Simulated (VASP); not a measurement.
# BN in VASP: notebook, part 2 of 2

VASP 6.6.1. The steps go on from the part before.

## Step 3: Single point, PBE

Input file INCAR:

```
PREC = Accurate
ENCUT = 520
EDIFF = 1E-6
ISMEAR = 0
SIGMA = 0.01
LREAL = False
LASPH = True
NELM = 120
ALGO = Normal
ISIF = 2
LWAVE = False
LCHARG = False
GGA = PE
NBANDS = 11
GGA_COMPAT = False
NELMDL = -8
```

Input file KPOINTS:

```
regular mesh
0
Gamma
  12 12 1
```

Input file POSCAR:

```
BN
1.0
    2.5040000000      0.0000000000      0.0000000000
   -1.2520000000      2.1685276111      0.0000000000
    0.0000000000      0.0000000000     15.0000000000
B N
1 1
Direct
    0.3333333333      0.6666666667      0.5000000000
    0.6666666667      0.3333333333      0.5000000000
```

Potentials or basis: VASP PAW PBE potentials, release 64 (B, N).

The run is started by

```sh
cat potpaw_PBE.64/B/POTCAR potpaw_PBE.64/N/POTCAR > POTCAR
mpirun -np 1 vasp_std > vasp.out
```

OUTCAR:

```text
PREC = Accurate
   ENCUT = 520
   EDIFF = 1E-6
   ISMEAR = 0
   LREAL = False
   LASPH = True
   NELM = 120
   ISIF = 2
   GGA = PE
   NELMDL = -8

 ion  position               nearest neighbor table
   1  0.333  0.667  0.500-   2 1.45   2 1.45   2 1.45
   2  0.667  0.333  0.500-   1 1.45   1 1.45   1 1.45

  LATTYP: Found a hexagonal cell.
 ALAT       =     2.5040000000
 C/A-ratio  =     5.9904153355

  Lattice vectors:

 A1 = (   2.5040000000,   0.0000000000,   0.0000000000)
 A2 = (  -1.2520000000,   2.1685276111,   0.0000000000)
 A3 = (   0.0000000000,   0.0000000000,  15.0000000000)

Analysis of symmetry for initial positions (statically):
=====================================================================
 Subroutine PRICEL returns:
 Original cell was already a primitive cell.

 Routine SETGRP: Setting up the symmetry group for a
 hexagonal supercell.

 Subroutine GETGRP returns: Found 12 space group operations
 (whereof 12 operations were pure point group operations)
 out of a pool of 24 trial point group operations.

The static configuration has the point symmetry D_3h.

Analysis of symmetry for dynamics (positions and initial velocities):
=====================================================================
 Subroutine PRICEL returns:
 Original cell was already a primitive cell.

 Routine SETGRP: Setting up the symmetry group for a
 hexagonal supercell.

 Subroutine GETGRP returns: Found 12 space group operations
 (whereof 12 operations were pure point group operations)
 out of a pool of 24 trial point group operations.

The dynamic configuration has the point symmetry D_3h.

 Subroutine INISYM returns: Found 12 space group operations
 (whereof 12 operations are pure point group operations),
 and found     1 'primitive' translations

----------------------------------------------------------------------------------------

                                     Primitive cell

[... 111 lines left out ...]
   AEXX    =    0.0000 exact exchange contribution
   IVDW    =     0    specifies the selected vdW correction
   LEPSILON=     F    determine dielectric tensor
   LRPA    =     F    only Hartree local field effects (RPA)
 non-spin polarized calculation
 Gauss-broadening in eV      SIGMA  =   0.01
  energy-cutoff  :      520.00
  volume of cell :       81.45
 maximum number of plane-waves:      2239
 NGX is ok and might be reduce to    20
   NGX =  9   NGY =  9   NGZ = 55

 number of electron       7.9999999 magnetization

 Free energy of the ion-electron system (eV)
  ---------------------------------------------------
  ext. energy  EPLUGINS =         0.00000000
  ---------------------------------------------------
  free energy    TOTEN  =       -17.59911806 eV

  energy without entropy =      -17.59911806  energy(sigma->0) =      -17.59911806

 E-fermi :  -3.8891     XC(G=0):  -2.7947

 val. band max:       -4.0108377939   @ k =   0.3333   0.3333   0.0000
 cond. band min:       0.6632792723   @ k =   0.0000   0.0000   0.0000
 fundamental gap:      4.6741170661
 Fermi energy:        -3.8890783264

 k-point     1 :       0.0000    0.0000    0.0000
  band No.  band energies     occupation
      1     -21.6826      2.00000
      2      -9.2606      2.00000
      3      -5.3521      2.00000
      4      -5.3521      2.00000
      5       0.6633      0.00000
      6       1.6725      0.00000
      7       2.1982      0.00000
      8       4.0403      0.00000
      9       4.6385      0.00000
     10       7.5802      0.00000
     11       7.5802      0.00000
[... 239 lines left out ...]
 k-point    19 :       0.3333    0.3333    0.0000
  band No.  band energies     occupation
      1     -18.0144      2.00000
      2     -11.9237      2.00000
      3     -11.1776      2.00000
      4      -4.0108      2.00000
      5       0.6765      0.00000
      6       8.3624      0.00000
      7       9.3489      0.00000
      8      10.6205      0.00000
      9      11.1432      0.00000
     10      11.9888      0.00000
     11      12.8288      0.00000

------------------------ aborting loop because EDIFF is reached ----------------------------------------

  FORCE on cell =-STRESS in cart. coord.  units (eV):
  Direction    XX          YY          ZZ          XY          YZ          ZX
  --------------------------------------------------------------------------------------
  -------------------------------------------------------------------------------------
  Total        0.4103308      0.4103308     -0.0182197      0.0000000     -0.0000000      0.0000000
  in kB        8.0714975      8.0714975     -0.3583941      0.0000000     -0.0000000      0.0000000
  external PRESSURE =       5.2615337 kB  Pullay stress =       0.0000000 kB

 VOLUME and BASIS-vectors are now :
 -----------------------------------------------------------------------------
  energy-cutoff  :      520.00
  volume of cell :       81.45
      direct lattice vectors                 reciprocal lattice vectors
     2.504000000  0.000000000  0.000000000     0.399361022  0.230571194  0.000000000
    -1.252000000  2.168527611  0.000000000     0.000000000  0.461142388  0.000000000
     0.000000000  0.000000000 15.000000000     0.000000000  0.000000000  0.066666667

 POSITION                                       TOTAL-FORCE (eV/Angst)
 -----------------------------------------------------------------------------------
     -0.00000      1.44569      7.50000        -0.000000     -0.000000      0.000000
      1.25200      0.72284      7.50000         0.000000      0.000000      0.000000
 -----------------------------------------------------------------------------------
    total drift:                               -0.000000      0.000000      0.000000

  FREE ENERGIE OF THE ION-ELECTRON SYSTEM (eV)
  ---------------------------------------------------
  free  energy   TOTEN  =       -17.5991180563 eV

  energy  without entropy=      -17.5991180563  energy(sigma->0) =      -17.59911806
```

stdout:

```text
POSCAR found type information on POSCAR B N
 POSCAR found :  2 types and       2 ions
 scaLAPACK will be used
 LDA part: xc-table for (Slater+PW92), standard interpolation
 POSCAR, INCAR and KPOINTS ok, starting setup
 FFT: planning ... GRIDC
 FFT: planning ... GRID_SOFT
 FFT: planning ... GRID
 WAVECAR not read
 entering main loop
```

It took 47 s on 1 thread of AMD EPYC 7R13, shared host; peak memory 0.16 GiB.

Results:

* Free energy: -17.5991 eV
* Band gap on the k mesh: 4.67 eV, indirect (least direct gap 4.69 eV)

## Step 4: Single point, PBE

Input file INCAR:

```
SYSTEM = BN
PREC     = Accurate       ! precision mode
ENCUT    = 520            ! plane-wave cutoff, eV
EDIFF    = 1E-6           ! SCF threshold, eV
ISMEAR   = 0              ! smearing method
SIGMA    = 0.01           ! smearing width, eV
LREAL    = .False.        ! projectors in reciprocal space
LASPH    = .True.         ! aspherical terms in the spheres
NELM     = 120            ! most SCF steps
ALGO     = Normal         ! electronic algorithm
ISIF     = 2              ! what is computed and relaxed
LWAVE    = .False.        ! write WAVECAR
LCHARG   = .False.        ! write CHGCAR
GGA      = PE             ! functional
NBANDS   = 11             ! bands
GGA_COMPAT= .False.      
NELMDL   = -8
```

Input file KPOINTS:

```
Automatic mesh
0
Gamma
  12 12 1
  0 0 0
```

POSCAR is that of step 3.

The run is started by

```sh
cat potpaw_PBE.64/B/POTCAR potpaw_PBE.64/N/POTCAR > POTCAR
mpirun -np 1 vasp_std > vasp.out
```

It took 46 s on 1 thread of AMD EPYC 7R13, shared host; peak memory 0.16 GiB.

The run converged. Its results:

* Free energy: -17.5991 eV
* Band gap on the k mesh: 4.67 eV, indirect (least direct gap 4.69 eV)

Levels at points of the mesh, in eV from the valence-band top:
```tsv
k point	band 2	band 3	band 4	band 5	band 6	band 7
(0.00, 0.00, 0.00)	-5.25	-1.34	-1.34	4.67	5.68	6.21
(0.50, 0.00, 0.00)	-8.89	-4.14	-0.91	4.80	9.75	12.48
```
